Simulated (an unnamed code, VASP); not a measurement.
# Two plane-wave programs on GeSe

```
Ge Se
1.0
     4.82154    0.00000    0.00000
     0.00000    3.76668    0.00000
     0.00000    0.00000   28.58980
Ge Se
2 2
Direct
  0.12108 0.00000 0.37799
  0.62108 0.50000 0.28658
  0.47892 0.50000 0.37187
  0.97892 0.00000 0.29270
```

Change from the starting cell: uniaxial_x strain +2.0%.

Alike in both runs: task single point; functional PBE; k mesh 6 × 8 × 1; occupations fermi-dirac, width 0.02 eV; no spin polarisation.

```csv
,VASP,unnamed code
version,VASP 6.6.1,unnamed code
potentials or method,"VASP PAW PBE potentials, release 64 (Ge_d, Se)","plane waves, PAW"
plane-wave cutoff (eV),410,420
valence electrons in the cell,40,60
```

```tsv
	VASP	unnamed code	unnamed code less VASP
gap on the k mesh at the Fermi level (eV)	1.62	1.63	+0.009
rms of the force components (eV/Å)	0.160	0.148	-0.0113
```

VASP's potentials hold 40 valence electrons a cell and the unnamed code's 60, so a difference there can come from the potentials and not from the codes.

Time and hardware:

|  | VASP | unnamed code |
| --- | --- | --- |
| wall time | not given | 13 s |
| run on | 1 core | 2 threads |
| processor | Intel Xeon 8259CL | AMD EPYC 7R13 (Zen 3) |
| launch command | `mpirun -np 1 vasp_std > vasp.out` | `dft run input.yaml --threads 2 --pin off --max-ram 20275MiB --backend cpu --events-out ev --progress --plain --runs-dir out` |

Each run was timed once on a host shared with other jobs, which can slow it. A run may also have computed things that aren't shown. The unnamed code was a development build.
